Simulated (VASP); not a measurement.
# Ge4BC3 (P3m1) in VASP: single point with PBE

Aim: the single point of Ge4BC3 with PBE.

Program: VASP 6.6.1. These are calculated values, not measurements. Logs are shortened: lines on timing, memory, paths and dates and some standing lists are left out, and cuts for length are marked.

### 1 The cell of the first run

Symmetry: P3m1, No. 156, trigonal system. Conventional cell: a = 3.268 Å, b = 3.268 Å, c = 10.986 Å, α = 90.00°, β = 90.00°, γ = 120.00°. Within 2.6 Å of Ge (site symmetry 3m) lie 4 C at 1.99 to 2.00 Å. Ge (site symmetry 3m) has 4 C at 1.99 to 2.01 Å within 2.6 Å. Within 2.7 Å of Ge (site symmetry 3m) lie 3 C at 2.02 Å and 1 B at 2.06 Å. Ge (site symmetry 3m) has 1 C at 1.99 Å and 3 B at 2.08 Å within 2.6 Å. Within 2.7 Å of B (site symmetry 3m) lie 4 Ge at 2.06 to 2.08 Å. Within 2.6 Å of C (site symmetry 3m) lie 4 Ge at 1.99 to 2.01 Å. Within 2.6 Å of C (site symmetry 3m) lie 4 Ge at 1.99 to 2.02 Å. Within 2.6 Å of C (site symmetry 3m) lie 4 Ge at 1.99 to 2.00 Å.

### 2 Single point, PBE

Input file INCAR:

```
ALGO     = Normal         # electronic algorithm
EDIFF    = 1E-6           # SCF threshold, eV
ENCUT    = 600            # plane-wave cutoff, eV
GGA      = PE             # functional
GGA_COMPAT= False        
ISIF     = 2              # what is computed and relaxed
ISMEAR   = 0              # smearing method
LASPH    = True           # aspherical terms in the spheres
LCHARG   = False          # write CHGCAR
LREAL    = False          # projectors in reciprocal space
LWAVE    = False          # write WAVECAR
NBANDS   = 46             # bands
NELM     = 120            # most SCF steps
PREC     = Accurate       # precision mode
SIGMA    = 0.2            # smearing width, eV
```

Input file KPOINTS:

```
k-points
0
Gamma
  5 5 2
```

Input file POSCAR:

```
Ge4BC3
1.0
    3.2681959381      0.0000000000      0.0000000000
   -1.6340979691      2.8303407070      0.0000000000
    0.0000000000      0.0000000000     10.9862925766
Ge B C
4 1 3
Direct
    0.0000000000      0.0000000000      0.5049203493
    0.6666666667      0.3333333333      0.7480346439
    0.0000000000      0.0000000000     -0.0059735359
    0.3333333333      0.6666666667      0.2625075639
    0.0000000000      0.0000000000      0.1818219574
    0.0000000000      0.0000000000      0.6858966360
    0.6666666667      0.3333333333      0.9289580249
    0.3333333333      0.6666666667      0.4438343604
```

Potentials or basis: VASP PAW PBE potentials, release 64 (Ge_d, B, C).

The run is started by

```sh
$ cat potpaw_PBE.64/Ge_d/POTCAR potpaw_PBE.64/B/POTCAR potpaw_PBE.64/C/POTCAR > POTCAR
$ mpirun -np 1 vasp_std > vasp.out
```

OUTCAR:

```text
EDIFF = 1E-6
   ENCUT = 600
   GGA = PE
   ISIF = 2
   ISMEAR = 0
   LASPH = True
   LREAL = False
   NELM = 120
   PREC = Accurate

 ion  position               nearest neighbor table
   1  0.000  0.000  0.505-   6 1.99   8 2.00   8 2.00   8 2.00
   2  0.667  0.333  0.748-   7 1.99   6 2.01   6 2.01   6 2.01
   3  0.000  0.000  0.994-   7 2.02   7 2.02   7 2.02   5 2.06
   4  0.333  0.667  0.263-   8 1.99   5 2.08   5 2.08   5 2.08
   5  0.000  0.000  0.182-   3 2.06   4 2.08   4 2.08   4 2.08
   6  0.000  0.000  0.686-   1 1.99   2 2.01   2 2.01   2 2.01
   7  0.667  0.333  0.929-   2 1.99   3 2.02   3 2.02   3 2.02
   8  0.333  0.667  0.444-   4 1.99   1 2.00   1 2.00   1 2.00

  LATTYP: Found a hexagonal cell.
 ALAT       =     3.2681959381
 C/A-ratio  =     3.3615770855

  Lattice vectors:

 A1 = (   3.2681959381,   0.0000000000,   0.0000000000)
 A2 = (  -1.6340979691,   2.8303407070,   0.0000000000)
 A3 = (   0.0000000000,   0.0000000000,  10.9862925766)

Analysis of symmetry for initial positions (statically):
=====================================================================
 Subroutine PRICEL returns:
 Original cell was already a primitive cell.

 Routine SETGRP: Setting up the symmetry group for a
 hexagonal supercell.

 Subroutine GETGRP returns: Found  6 space group operations
 (whereof  6 operations were pure point group operations)
 out of a pool of 24 trial point group operations.

The static configuration has the point symmetry C_3v.

Analysis of symmetry for dynamics (positions and initial velocities):
=====================================================================
 Subroutine PRICEL returns:
 Original cell was already a primitive cell.

 Routine SETGRP: Setting up the symmetry group for a
 hexagonal supercell.

 Subroutine GETGRP returns: Found  6 space group operations
 (whereof  6 operations were pure point group operations)
 out of a pool of 24 trial point group operations.

The dynamic configuration has the point symmetry C_3v.

 Subroutine INISYM returns: Found  6 space group operations
 (whereof  6 operations are pure point group operations),
 and found     1 'primitive' translations

----------------------------------------------------------------------------------------

[... 92 lines left out ...]
   NSW    =      0    number of steps for IOM
   IBRION =     -1    ionic relax: 0-MD 1-quasi-New 2-CG
   NFREE  =      0    steps in history (QN), initial steepest desc. (CG)
   ISIF   =      2    stress and relaxation
   ISYM   =      2    0-nonsym 1-usesym 2-fastsym
   POTIM  = 0.5000    time-step for ionic-motion
   TEBEG  =    0.0;   TEEND  =   0.0 temperature during run
   PSTRESS=    0.0 pullay stress
   NELECT =      71.0000    total number of electrons
   NUPDOWN=      -1.0000    fix difference up-down
   EMIN   =  10.00;   EMAX   =-10.00  energy-range for DOS
   EFERMI =   0.00;   METHOD = LEGACY
   ISMEAR =     0;   SIGMA  =   0.20  broadening in eV -4-tet -1-fermi 0-gaus
   EFERMI_NEDOS =   21; number of points for ismear=-14 and -15
   IALGO  =     38    algorithm
   IMIX   =      4    mixing-type and parameters
     AMIX     =   0.40;   BMIX     =  1.00
     AMIX_MAG =   1.60;   BMIX_MAG =  1.00
  volume/ion in A,a.u.               =      12.70        85.72
  Fermi-wavevector in a.u.,A,eV,Ry     =   1.452652  2.745114 28.710990  2.110198
  Thomas-Fermi vector in A             =   2.570009
   LORBIT       =      0    0 simple, 1 ext, 2 COOP (PROOUT), +10 PAW based schemes
   GGA     = PE    functional components
   LHFCALC =     F    Hartree Fock is set to
   AEXX    =    0.0000 exact exchange contribution
   IVDW    =     0    specifies the selected vdW correction
   LEPSILON=     F    determine dielectric tensor
   LRPA    =     F    only Hartree local field effects (RPA)
 non-spin polarized calculation
 Gauss-broadening in eV      SIGMA  =   0.20
  energy-cutoff  :      600.00
  volume of cell :      101.62
 maximum number of plane-waves:      3464
 NGX is ok and might be reduce to    28

 number of electron      71.0000004 magnetization

 Free energy of the ion-electron system (eV)
  ---------------------------------------------------
  ext. energy  EPLUGINS =         0.00000000
  ---------------------------------------------------
  free energy    TOTEN  =       -48.65846886 eV

  energy without entropy =      -48.62198589  energy(sigma->0) =      -48.64022738

 E-fermi :   6.1257     XC(G=0): -11.3610

 val. band max:        6.1042615204   @ k =   0.0000   0.0000   0.5000
 cond. band min:       6.1784079994   @ k =   0.4000   0.0000   0.0000
 fundamental gap:      0.0741464790
 Fermi energy:         6.1256825901

 k-point     1 :       0.0000    0.0000    0.0000
  band No.  band energies     occupation
      1     -18.0812      2.00000
      2     -18.0656      2.00000
      3     -18.0656      2.00000
      4     -17.9969      2.00000
      5     -17.9969      2.00000
      6     -17.9570      2.00000
[... 479 lines left out ...]
     45      13.9676      0.00000
     46      14.7326      0.00000

------------------------ aborting loop because EDIFF is reached ----------------------------------------

  FORCE on cell =-STRESS in cart. coord.  units (eV):
  Direction    XX          YY          ZZ          XY          YZ          ZX
  --------------------------------------------------------------------------------------
  -------------------------------------------------------------------------------------
  Total       -0.2502032     -0.2502032     -0.2441243      0.0000000      0.0000000     -0.0000000
  in kB       -3.9446223     -3.9446223     -3.8487853      0.0000000      0.0000000     -0.0000000
  external PRESSURE =      -3.9126766 kB  Pullay stress =       0.0000000 kB

 VOLUME and BASIS-vectors are now :
 -----------------------------------------------------------------------------
  energy-cutoff  :      600.00
  volume of cell :      101.62
      direct lattice vectors                 reciprocal lattice vectors
     3.268195938  0.000000000  0.000000000     0.305979207  0.176657177  0.000000000
    -1.634097969  2.830340707  0.000000000     0.000000000  0.353314355  0.000000000
     0.000000000  0.000000000 10.986292577     0.000000000  0.000000000  0.091022517

 POSITION                                       TOTAL-FORCE (eV/Angst)
 -----------------------------------------------------------------------------------
      0.00000      0.00000      5.54720         0.000000     -0.000000      0.006237
      1.63410      0.94345      8.21813        -0.000000      0.000000      0.007266
      0.00000      0.00000     10.92067         0.000000     -0.000000     -0.011758
     -0.00000      1.88689      2.88398        -0.000000     -0.000000     -0.009068
      0.00000      0.00000      1.99755         0.000000     -0.000000      0.009623
      0.00000      0.00000      7.53546         0.000000     -0.000000     -0.006566
      1.63410      0.94345     10.20580         0.000000     -0.000000      0.001103
     -0.00000      1.88689      4.87609        -0.000000      0.000000      0.003164
 -----------------------------------------------------------------------------------
    total drift:                                0.000000     -0.000000      0.001108

  FREE ENERGIE OF THE ION-ELECTRON SYSTEM (eV)
  ---------------------------------------------------
  free  energy   TOTEN  =       -48.6584688581 eV

  energy  without entropy=      -48.6219858943  energy(sigma->0) =      -48.64022738
```

OSZICAR:

```text
N       E                     dE             d eps       ncg     rms          rms(c)
DAV:   1     0.846660008914E+03    0.84666E+03   -0.34624E+04  1174   0.441E+03
DAV:   2     0.121928011116E+03   -0.72473E+03   -0.68899E+03   920   0.109E+03
DAV:   3    -0.389905485067E+02   -0.16092E+03   -0.15631E+03   972   0.255E+02
DAV:   4    -0.532728803212E+02   -0.14282E+02   -0.14054E+02  1160   0.796E+01
DAV:   5    -0.536764308171E+02   -0.40355E+00   -0.40235E+00  1128   0.146E+01    0.123E+01
DAV:   6    -0.488010409494E+02    0.48754E+01   -0.13604E+01  1370   0.253E+01    0.488E+00
DAV:   7    -0.486812307248E+02    0.11981E+00   -0.23924E+00  1330   0.124E+01    0.287E+00
DAV:   8    -0.486595279138E+02    0.21703E-01   -0.34315E-01  1184   0.473E+00    0.160E+00
DAV:   9    -0.486577708345E+02    0.17571E-02   -0.62569E-02  1208   0.268E+00    0.341E-01
DAV:  10    -0.486581282959E+02   -0.35746E-03   -0.78178E-03  1248   0.106E+00    0.133E-01
DAV:  11    -0.486582930463E+02   -0.16475E-03   -0.19541E-03  1192   0.532E-01    0.743E-02
DAV:  12    -0.486584479685E+02   -0.15492E-03   -0.53144E-04  1106   0.243E-01    0.269E-02
DAV:  13    -0.486584685253E+02   -0.20557E-04   -0.10586E-04  1226   0.153E-01    0.745E-03
DAV:  14    -0.486584685150E+02    0.10294E-07   -0.17475E-05  1184   0.497E-02    0.362E-03
DAV:  15    -0.486584688581E+02   -0.34302E-06   -0.32907E-06   918   0.170E-02
   1 F= -.48658469E+02 E0= -.48640227E+02  d E =-.364830E-01
```

stdout:

```text
POSCAR found type information on POSCAR GeB C
 POSCAR found :  3 types and       8 ions
 scaLAPACK will be used
 LDA part: xc-table for (Slater+PW92), standard interpolation
 POSCAR, INCAR and KPOINTS ok, starting setup
 FFT: planning ... GRIDC
 FFT: planning ... GRID_SOFT
 FFT: planning ... GRID
 WAVECAR not read
 entering main loop
```

It took 93 s on 1 thread of Intel Xeon 8481C, shared host; peak memory 0.26 GiB.

What came out:

```
Free energy            : -48.6585 eV
Pressure               : -0.4 GPa
Largest force          : 0.012 eV/Å
Band gap on the k mesh : zero (an odd number of electrons rules out a gap without spin polarisation)
```

Forces in eV/Å, atoms in the order of the input:
```
Ge   0.000  0.000  0.006
Ge   0.000  0.000  0.007
Ge   0.000  0.000 -0.012
Ge   0.000  0.000 -0.009
B    0.000  0.000  0.010
C    0.000  0.000 -0.007
C    0.000  0.000  0.001
C    0.000  0.000  0.003
```

Caveat: the k points lie up to 0.44 Å⁻¹ apart, too coarse for converged energies and pressures of a metal; an odd number of electrons without spin polarisation forces a metal; a magnetic or distorted state may lie lower.

The gap in the log of VASP goes by the Fermi energy; the results here count the filled bands.